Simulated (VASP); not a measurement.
Runs of VASP 6.6.1 on AlH3. The structure is that of space group I4_1/amd (No. 141), or close to it. The cells are those of the table. The cell was built from a structure type or drawn by symmetry, and may not be a known phase.

| task | cell | k mesh | cutoff (eV) | smearing | gap on the mesh (eV) | pressure (GPa) |
| --- | --- | --- | --- | --- | --- | --- |
| relaxation of cell and atoms | relaxed from a = 5.134 Å, angles 96.2, 96.2, 141.5°, 8 atoms | 10 × 10 × 10 | 600 | gaussian 0.02 eV | 1.28 | 0.0 |
| single point | a = 5.134 Å, angles 96.2, 96.2, 141.5°, 8 atoms | 10 × 10 × 10 | 520 | gaussian 0.02 eV | 1.28 | -0.1 |
| single point | a = 4.870 Å, angles 97.5, 97.5, 137.8°, 8 atoms | 6 × 6 × 6 | 520 | gaussian 0.1 eV | (a) | 5.8 |
| single point | a = 5.134 Å, angles 96.2, 96.2, 141.5°, 8 atoms | 6 × 6 × 6 | 520 | gaussian 0.1 eV | 1.39 | -0.1 |
| relaxation of cell and atoms | relaxed from a = 4.870 Å, angles 97.5, 97.5, 137.8°, 8 atoms | 6 × 6 × 6 | 600 | gaussian 0.1 eV | 1.39 | -0.1 |

Alike in all rows: level PBE; potentials or basis VASP PAW PBE potentials, release 64 (Al, H); no spin polarisation.

Estimate the missing entries.

(a) 1.37.

Caveats: the relaxation stopped at its first step, so nothing moved (at least some runs); the cell stands under pressure (at least some runs).

A k mesh can miss the band edges.

Wall-clock times with 8 atoms in the input: PBE single point (3 runs), 19 to 71 s each; PBE cell relaxation (2 runs), 77 to 79 s each. They ran on one MPI rank of Intel Xeon 6975P-C (Granite Rapids). Launch command: `mpirun -np 1 vasp_std > vasp.out`. Each time covers all that its run computed. The hosts were shared with other jobs.
